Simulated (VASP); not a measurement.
A run of VASP 6.6.1 is set up as follows.

INCAR

```
SYSTEM = Si3N4
ALGO     = Normal         ! electronic algorithm
EDIFF    = 1E-6           ! SCF threshold, eV
ENCUT    = 600            ! plane-wave cutoff, eV
GGA_COMPAT= .FALSE.      
ISIF     = 2              ! what is computed and relaxed
ISMEAR   = 0              ! smearing method
LASPH    = .TRUE.         ! aspherical terms in the spheres
LCHARG   = .FALSE.        ! write CHGCAR
LREAL    = .FALSE.        ! projectors in reciprocal space
LWAVE    = .FALSE.        ! write WAVECAR
NBANDS   = 45             ! bands
NELM     = 120            ! most SCF steps
PREC     = Accurate       ! precision mode
SIGMA    = 0.01           ! smearing width, eV
```

File KPOINTS:

```
k-points
0
G
  3 3 7
  0 0 0
```

POSCAR

```
Si3N4
1.0
    7.8607000049      0.0000000000      0.0000000000
   -3.9303500024      6.8075658958      0.0000000000
    0.0000000000      0.0000000000      2.9139000000
Si N
6 8
Direct
    0.7715843321      0.1786727982      0.2500000000
    0.5929115338      0.7715843321      0.7500000000
    0.8213272018      0.5929115338      0.2500000000
    0.2284156679      0.8213272018      0.7500000000
    0.4070884662      0.2284156679      0.2500000000
    0.1786727982      0.4070884662      0.7500000000
    0.0325027876      0.3311847856      0.2500000000
    0.7013180020      0.0325027876      0.7500000000
    0.6688152144      0.7013180020      0.2500000000
    0.9674972124      0.6688152144      0.7500000000
    0.2986819980      0.9674972124      0.2500000000
    0.3311847856      0.2986819980      0.7500000000
    0.6666666667      0.3333333333      0.2500000000
    0.3333333333      0.6666666667      0.7500000000
```

Potentials or basis: VASP PAW LDA potentials, release 64 (Si, N).

Run with:

```sh
$ cat potpaw_LDA.64/Si/POTCAR potpaw_LDA.64/N/POTCAR > POTCAR
$ mpirun -np 1 vasp_std > vasp.out
```

(1) Estimate the largest force.

(2) What does it give for the pressure?

## Answers

(1) 0.010 eV/Å.

(2) -17.2 GPa.

Caveat: the stress differs along the axes, from -21 to -10 GPa.

The LDA single point behind this (14 atoms in its input) needed 67 s on one MPI rank of Intel Xeon (Emerald Rapids). The host was shared with other jobs.
